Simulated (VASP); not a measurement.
# Ag2O (Pn-3m) in VASP: a series of runs

Aim: see how the results for Ag2O move with the level of theory and the settings. Levels: PBE, PBEsol. Tasks: single point.

All numbers are computed with VASP 6.6.1; they aren't measurements. Logs are shortened: lines on timing, memory, paths and dates and some standing lists are left out, and cuts for length are marked.

## (1) The cell of the first run

The structure is cubic, space group Pn-3m (No. 224). The conventional cell has a = 4.718 Å, b = 4.718 Å, c = 4.718 Å, α = 90.00°, β = 90.00°, γ = 90.00°. Within 2.7 Å of Ag (site symmetry -3m) lie 2 O at 2.04 Å. O (site symmetry -43m) has 4 Ag at 2.04 Å within 2.7 Å.

## (2) Single point, PBE

File INCAR:

```
SYSTEM = Ag2O
  PREC = Accurate
  ENCUT = 600
  EDIFF = 1E-6
  ISMEAR = -1
  SIGMA = 0.05
  LREAL = .False.
  LASPH = .True.
  NELM = 120
  ALGO = Normal
  ISIF = 2
  LWAVE = .False.
  LCHARG = .False.
  GGA = PE
  NBANDS = 37
  GGA_COMPAT = .False.
```

File KPOINTS:

```
Automatic mesh
0
Gamma
  6 6 6
  0 0 0
```

File POSCAR:

```
Ag2O
1.0
    4.7180000000      0.0000000000      0.0000000000
    0.0000000000      4.7180000000      0.0000000000
    0.0000000000      0.0000000000      4.7180000000
Ag O
4 2
Direct
    0.7500000000      0.2500000000      0.7500000000
    0.7500000000      0.7500000000      0.2500000000
    0.2500000000      0.7500000000      0.7500000000
    0.2500000000      0.2500000000      0.2500000000
    0.5000000000      0.5000000000      0.5000000000
    0.0000000000      0.0000000000      0.0000000000
```

Potentials or basis: VASP PAW PBE potentials, release 64 (Ag, O).

Launch:

```sh
$ cat potpaw_PBE.64/Ag/POTCAR potpaw_PBE.64/O/POTCAR > POTCAR
$ mpirun -np 1 vasp_std > vasp.out
```

OUTCAR:

```text
SYSTEM = Ag2O
   PREC = Accurate
   ENCUT = 600
   EDIFF = 1E-6
   ISMEAR = -1
   LREAL = .False.
   LASPH = .True.
   NELM = 120
   ISIF = 2
   GGA = PE

 ion  position               nearest neighbor table
   1  0.750  0.250  0.750-   5 2.04   6 2.04   4 3.34   2 3.34   3 3.34   2 3.34   4 3.34   2 3.34
                             3 3.34   2 3.34   3 3.34   4 3.34   4 3.34   3 3.34
   2  0.750  0.750  0.250-   5 2.04   6 2.04   4 3.34   1 3.34   3 3.34   1 3.34   3 3.34   1 3.34
                             4 3.34   1 3.34   3 3.34   4 3.34   3 3.34   4 3.34
   3  0.250  0.750  0.750-   5 2.04   6 2.04   4 3.34   1 3.34   2 3.34   2 3.34   4 3.34   1 3.34
                             4 3.34   4 3.34   1 3.34   2 3.34   2 3.34   1 3.34
   4  0.250  0.250  0.250-   5 2.04   6 2.04   3 3.34   1 3.34   2 3.34   1 3.34   3 3.34   2 3.34
                             3 3.34   3 3.34   1 3.34   2 3.34   1 3.34   2 3.34
   5  0.500  0.500  0.500-   1 2.04   2 2.04   3 2.04   4 2.04
   6  0.000  0.000  0.000-   1 2.04   2 2.04   3 2.04   4 2.04

  LATTYP: Found a simple cubic cell.
 ALAT       =     4.7180000000

  Lattice vectors:

 A1 = (   4.7180000000,   0.0000000000,   0.0000000000)
 A2 = (   0.0000000000,   4.7180000000,   0.0000000000)
 A3 = (   0.0000000000,   0.0000000000,   4.7180000000)

Analysis of symmetry for initial positions (statically):
=====================================================================
 Subroutine PRICEL returns:
 Original cell was already a primitive cell.

 Routine SETGRP: Setting up the symmetry group for a
 simple cubic supercell.

 Subroutine GETGRP returns: Found 48 space group operations
 (whereof 24 operations were pure point group operations)
 out of a pool of 48 trial point group operations.

The static configuration has the point symmetry T_d .
 The point group associated with its full space group is O_h .

Analysis of symmetry for dynamics (positions and initial velocities):
=====================================================================
 Subroutine PRICEL returns:
 Original cell was already a primitive cell.

 Routine SETGRP: Setting up the symmetry group for a
 simple cubic supercell.

 Subroutine GETGRP returns: Found 48 space group operations
 (whereof 24 operations were pure point group operations)
 out of a pool of 48 trial point group operations.

The dynamic configuration has the point symmetry T_d .
 The point group associated with its full space group is O_h .

 Subroutine INISYM returns: Found 48 space group operations
 (whereof 24 operations are pure point group operations),
 and found     1 'primitive' translations

[... 102 lines left out ...]
   NFREE  =      0    steps in history (QN), initial steepest desc. (CG)
   ISIF   =      2    stress and relaxation
   ISYM   =      2    0-nonsym 1-usesym 2-fastsym
   POTIM  = 0.5000    time-step for ionic-motion
   TEBEG  =    0.0;   TEEND  =   0.0 temperature during run
   PSTRESS=    0.0 pullay stress
   NELECT =      56.0000    total number of electrons
   NUPDOWN=      -1.0000    fix difference up-down
   EMIN   =  10.00;   EMAX   =-10.00  energy-range for DOS
   EFERMI =   0.00;   METHOD = LEGACY
   ISMEAR =    -1;   SIGMA  =   0.05  broadening in eV -4-tet -1-fermi 0-gaus
   EFERMI_NEDOS =   21; number of points for ismear=-14 and -15
   IALGO  =     38    algorithm
   IMIX   =      4    mixing-type and parameters
     AMIX     =   0.40;   BMIX     =  1.00
     AMIX_MAG =   1.60;   BMIX_MAG =  1.00
  volume/ion in A,a.u.               =      17.50       118.12
  Fermi-wavevector in a.u.,A,eV,Ry     =   1.327536  2.508679 23.978245  1.762351
  Thomas-Fermi vector in A             =   2.456841
   LORBIT       =      0    0 simple, 1 ext, 2 COOP (PROOUT), +10 PAW based schemes
   GGA     = PE    functional components
   LHFCALC =     F    Hartree Fock is set to
   AEXX    =    0.0000 exact exchange contribution
   IVDW    =     0    specifies the selected vdW correction
   LEPSILON=     F    determine dielectric tensor
   LRPA    =     F    only Hartree local field effects (RPA)
 non-spin polarized calculation
  energy-cutoff  :      600.00
  volume of cell :      105.02
 maximum number of plane-waves:      3544
 NGX is ok and might be reduce to    40
   NGX = 19   NGY = 19   NGZ = 19

 number of electron      56.0000025 magnetization

 Free energy of the ion-electron system (eV)
  ---------------------------------------------------
  ext. energy  EPLUGINS =         0.00000000
  ---------------------------------------------------
  free energy    TOTEN  =       -21.37211130 eV

  energy without entropy =      -21.37032811  energy(sigma->0) =      -21.37121970

 E-fermi :   4.8041     XC(G=0): -10.5408

 val. band max:        4.7463738800   @ k =   0.0000   0.0000   0.0000
 cond. band min:       5.0731827746   @ k =   0.1667   0.0000   0.0000
 fundamental gap:      0.3268088946
 Fermi energy:         4.8041195298

 k-point     1 :       0.0000    0.0000    0.0000
  band No.  band energies     occupation
      1     -14.2141      2.00000
      2     -13.5208      2.00000
      3      -2.1923      2.00000
      4      -2.1923      2.00000
      5      -2.1923      2.00000
      6       0.0469      2.00000
[... 789 lines left out ...]
     36      10.9076      0.00000
     37      17.5772      0.00000

------------------------ aborting loop because EDIFF is reached ----------------------------------------

  FORCE on cell =-STRESS in cart. coord.  units (eV):
  Direction    XX          YY          ZZ          XY          YZ          ZX
  --------------------------------------------------------------------------------------
  -------------------------------------------------------------------------------------
  Total        3.0735684      3.0735684      3.0735684      0.0000000      0.0000000      0.0000000
  in kB       46.8899382     46.8899382     46.8899382      0.0000000      0.0000000      0.0000000
  external PRESSURE =      46.8899382 kB  Pullay stress =       0.0000000 kB

 VOLUME and BASIS-vectors are now :
 -----------------------------------------------------------------------------
  energy-cutoff  :      600.00
  volume of cell :      105.02
      direct lattice vectors                 reciprocal lattice vectors
     4.718000000  0.000000000  0.000000000     0.211954218  0.000000000  0.000000000
     0.000000000  4.718000000  0.000000000     0.000000000  0.211954218  0.000000000
     0.000000000  0.000000000  4.718000000     0.000000000  0.000000000  0.211954218

 POSITION                                       TOTAL-FORCE (eV/Angst)
 -----------------------------------------------------------------------------------
      3.53850      1.17950      3.53850         0.000000     -0.000000      0.000000
      3.53850      3.53850      1.17950        -0.000000      0.000000      0.000000
      1.17950      3.53850      3.53850        -0.000000     -0.000000      0.000000
      1.17950      1.17950      1.17950        -0.000000     -0.000000     -0.000000
      2.35900      2.35900      2.35900         0.000000      0.000000     -0.000000
      0.00000      0.00000      0.00000         0.000000      0.000000     -0.000000
 -----------------------------------------------------------------------------------
    total drift:                                0.000000     -0.000000     -0.000000

  FREE ENERGIE OF THE ION-ELECTRON SYSTEM (eV)
  ---------------------------------------------------
  free  energy   TOTEN  =       -21.3721112961 eV

  energy  without entropy=      -21.3703281093  energy(sigma->0) =      -21.37121970
```

Run time: 2.3 min. Hardware: 1 thread of Intel Xeon 8259CL, shared host; peak memory 0.28 GiB.

What came out:

- Free energy: -21.3721 eV
- Pressure: 4.7 GPa

Levels at points of the mesh, in eV from the Fermi level:
```
           k point  band 24  band 25  band 26  band 27  band 28  band 29  band 30  band 31  band 32  band 33
(0.00, 0.00, 0.00)    -2.75    -2.75    -0.09    -0.09    -0.09    -0.06     1.92     1.92     7.21     7.21
(0.50, 0.00, 0.00)    -2.75    -1.72    -1.72    -0.57    -0.57     2.00     2.00     4.65     4.65     6.87
(0.50, 0.50, 0.00)    -2.10    -1.74    -1.74    -0.92    -0.92     2.01     2.01     3.65     3.65     6.71
(0.50, 0.50, 0.50)    -2.84    -1.85    -0.79    -0.79    -0.79     2.47     2.47     2.47     4.80     4.80
```

Caveat: the cell stands under pressure.

## (3) Single point, PBE

This run uses another cell than the first one, of 17.85 Å³/atom.

File INCAR:

```
PREC     = Accurate       # precision mode
ENCUT    = 600            # plane-wave cutoff, eV
EDIFF    = 1E-6           # SCF threshold, eV
ISMEAR   = -1             # smearing method
SIGMA    = 0.05           # smearing width, eV
LREAL    = False          # projectors in reciprocal space
LASPH    = True           # aspherical terms in the spheres
NELM     = 120            # most SCF steps
ALGO     = Normal         # electronic algorithm
ISIF     = 2              # what is computed and relaxed
LWAVE    = False          # write WAVECAR
LCHARG   = True           # write CHGCAR
GGA      = PE             # functional
LELF     = True           # ELF
LVHAR    = True         
NBANDS   = 37             # bands
GGA_COMPAT= False
```

File KPOINTS:

```
Automatic mesh
0
Gamma
  6 6 6
```

POSCAR: that of step 2 with these lines changed.

```diff
@@ -2,5 +2,5 @@
 1.0
-    4.7180000000      0.0000000000      0.0000000000
-    0.0000000000      4.7180000000      0.0000000000
-    0.0000000000      0.0000000000      4.7180000000
+    4.7492459437      0.0000000000      0.0000000000
+    0.0000000000      4.7492459437      0.0000000000
+    0.0000000000      0.0000000000      4.7492459437
 Ag O
```

Potentials or basis: VASP PAW PBE potentials, release 64 (Ag, O).

Launch:

```sh
$ cat potpaw_PBE.64/Ag/POTCAR potpaw_PBE.64/O/POTCAR > POTCAR
$ mpirun -np 1 vasp_std > vasp.out
```

Wall time 2.6 min (1 thread of Intel Xeon 8259CL, shared host); peak memory 0.28 GiB.

It converged, with:

```
Free energy : -21.4240 eV
Pressure    : 2.9 GPa
```

Levels at points of the mesh, in eV from the Fermi level:
```tsv
k point	band 25	band 26	band 27	band 28	band 29	band 30	band 31	band 32
(0.00, 0.00, 0.00)	-2.70	-0.09	-0.09	-0.09	-0.08	2.00	2.00	7.12
(0.50, 0.00, 0.00)	-1.67	-1.67	-0.55	-0.55	1.98	1.98	4.67	4.67
(0.50, 0.50, 0.00)	-1.68	-1.68	-0.89	-0.89	2.02	2.02	3.64	3.64
(0.50, 0.50, 0.50)	-1.83	-0.77	-0.77	-0.77	2.53	2.53	2.53	4.74
```

## (4) Single point, PBE

This run uses another cell than the first one, of 18.20 Å³/atom.

File INCAR:

```
PREC = Accurate ; ENCUT = 600
EDIFF = 1E-6 ; ISMEAR = -1
SIGMA = 0.05 ; LREAL = F
LASPH = T ; NELM = 120
ALGO = Normal ; ISIF = 2
LWAVE = F ; LCHARG = F
GGA = PE ; NBANDS = 37
GGA_COMPAT = F
```

KPOINTS is that of step 3.

POSCAR: that of step 3 with these lines changed.

```diff
@@ -2,5 +2,5 @@
 1.0
-    4.7492459437      0.0000000000      0.0000000000
-    0.0000000000      4.7492459437      0.0000000000
-    0.0000000000      0.0000000000      4.7492459437
+    4.7800860672      0.0000000000      0.0000000000
+    0.0000000000      4.7800860672      0.0000000000
+    0.0000000000      0.0000000000      4.7800860672
 Ag O
```

Launch:

```sh
$ cat potpaw_PBE.64/Ag/POTCAR potpaw_PBE.64/O/POTCAR > POTCAR
$ mpirun -np 1 vasp_std > vasp.out
```

Run time: 2.4 min. Hardware: 1 thread of Intel Xeon 8259CL, shared host; peak memory 0.28 GiB.

The run converged. Its results:

* Free energy: -21.4539 eV
* Pressure: 1.3 GPa
* Band gap on the k mesh: zero (filled and empty bands touch)

Levels at points of the mesh, in eV from the Fermi level:
| k point | band 26 | band 27 | band 28 | band 29 | band 30 | band 31 |
| --- | --- | --- | --- | --- | --- | --- |
| (0.00, 0.00, 0.00) | -0.11 | -0.09 | -0.09 | -0.09 | 2.08 | 2.08 |
| (0.50, 0.00, 0.00) | -1.62 | -0.53 | -0.53 | 1.96 | 1.96 | 4.69 |
| (0.50, 0.50, 0.00) | -1.63 | -0.87 | -0.87 | 2.03 | 2.03 | 3.63 |
| (0.50, 0.50, 0.50) | -0.75 | -0.75 | -0.75 | 2.59 | 2.59 | 2.59 |

## (5) Single point, PBE

This run uses another cell than the first one, of 18.55 Å³/atom.

File INCAR:

```
  ALGO = Normal
  EDIFF = 1E-6
  ENCUT = 600
  GGA = PE
  GGA_COMPAT = False
  ISIF = 2
  ISMEAR = -1
  LASPH = True
  LCHARG = False
  LREAL = False
  LWAVE = False
  NBANDS = 37
  NELM = 120
  PREC = Accurate
  SIGMA = 0.05
```

File KPOINTS:

```
k-points
0
Gamma
  6 6 6
```

POSCAR: that of step 4 with these lines changed.

```diff
@@ -2,5 +2,5 @@
 1.0
-    4.7800860672      0.0000000000      0.0000000000
-    0.0000000000      4.7800860672      0.0000000000
-    0.0000000000      0.0000000000      4.7800860672
+    4.8105332962      0.0000000000      0.0000000000
+    0.0000000000      4.8105332962      0.0000000000
+    0.0000000000      0.0000000000      4.8105332962
 Ag O
```

Launch:

```sh
$ cat potpaw_PBE.64/Ag/POTCAR potpaw_PBE.64/O/POTCAR > POTCAR
$ mpirun -np 1 vasp_std > vasp.out
```

It took 2.5 min on 1 thread of Intel Xeon 8259CL, shared host; peak memory 0.28 GiB.

The run converged. Its results:

```yaml
Free_energy: -21.4643 eV
Pressure: -0.1 GPa
Band_gap_on_the_k_mesh: zero (filled and empty bands touch)
```

Levels at points of the mesh, in eV from the Fermi level:
```tsv
k point	band 26	band 27	band 28	band 29	band 30	band 31
(0.00, 0.00, 0.00)	-0.13	-0.09	-0.09	-0.09	2.15	2.15
(0.50, 0.00, 0.00)	-1.57	-0.51	-0.51	1.94	1.94	4.71
(0.50, 0.50, 0.00)	-1.58	-0.84	-0.84	2.04	2.04	3.61
(0.50, 0.50, 0.50)	-0.73	-0.73	-0.73	2.65	2.65	2.65
```

## (6) Single point, PBEsol (16.45 Å³/atom)

This run uses another cell than the first one, of 16.45 Å³/atom.

File INCAR:

```
ALGO     = Normal         # electronic algorithm
EDIFF    = 1E-6           # SCF threshold, eV
ENCUT    = 600            # plane-wave cutoff, eV
GGA      = PS             # functional
GGA_COMPAT= F            
ISIF     = 2              # what is computed and relaxed
ISMEAR   = -1             # smearing method
LASPH    = T              # aspherical terms in the spheres
LCHARG   = T              # write CHGCAR
LELF     = T              # ELF
LREAL    = F              # projectors in reciprocal space
LVHAR    = T            
LWAVE    = F              # write WAVECAR
NBANDS   = 37             # bands
NELM     = 120            # most SCF steps
PREC     = Accurate       # precision mode
SIGMA    = 0.05           # smearing width, eV
```

KPOINTS is that of step 5.

POSCAR: that of step 5 with these lines changed.

```diff
@@ -2,5 +2,5 @@
 1.0
-    4.8105332962      0.0000000000      0.0000000000
-    0.0000000000      4.8105332962      0.0000000000
-    0.0000000000      0.0000000000      4.8105332962
+    4.6216872609      0.0000000000      0.0000000000
+    0.0000000000      4.6216872609      0.0000000000
+    0.0000000000      0.0000000000      4.6216872609
 Ag O
```

Potentials or basis: VASP PAW PBE potentials, release 64 (Ag, O).

Launch:

```sh
$ cat potpaw_PBE.64/Ag/POTCAR potpaw_PBE.64/O/POTCAR > POTCAR
$ mpirun -np 1 vasp_std > vasp.out
```

Wall time 1.8 min (1 thread of AMD EPYC 7R43 (Zen 3), shared host); peak memory 0.24 GiB.

Results (log left out):

```
Free energy : -23.8833 eV
Pressure    : 5.2 GPa
```

Levels at points of the mesh, in eV from the Fermi level:
```
           k point  band 24  band 25  band 26  band 27  band 28  band 29  band 30  band 31  band 32  band 33
(0.00, 0.00, 0.00)    -2.91    -2.91    -0.11    -0.11    -0.11    -0.01     1.55     1.55     7.41     7.41
(0.50, 0.00, 0.00)    -3.05    -1.90    -1.90    -0.65    -0.65     2.02     2.02     4.50     4.50     7.03
(0.50, 0.50, 0.00)    -2.30    -1.92    -1.92    -1.03    -1.03     1.89     1.89     3.64     3.64     6.71
(0.50, 0.50, 0.50)    -3.00    -1.89    -0.87    -0.87    -0.87     2.16     2.16     2.16     4.91     4.91
```

Caveat: the cell stands under pressure; the PAW data sets were made with another functional, which shifts forces and pressure a little.

## (7) The runs side by side

| level | cell | gap on the mesh (eV) | pressure (GPa) |
| --- | --- | --- | --- |
| PBE | a = 4.718 Å, 6 atoms | - | 4.7 |
| PBE | a = 4.749 Å, 6 atoms | - | 2.9 |
| PBE | a = 4.780 Å, 6 atoms | none | 1.3 |
| PBE | a = 4.811 Å, 6 atoms | none | -0.1 |
| PBEsol | a = 4.622 Å, 6 atoms | - | 5.2 |

Alike in all rows: task single point; potentials or basis VASP PAW PBE potentials, release 64 (Ag, O); no spin polarisation; k mesh 6 × 6 × 6; cutoff (eV) 600; smearing fermi-dirac 0.05 eV.

Caveats: the cell stands under pressure (at least some runs); the PAW data sets were made with another functional, which shifts forces and pressure a little (at least some runs).

Total energies depend on the potentials used, so only differences within one code and one set of settings carry meaning.
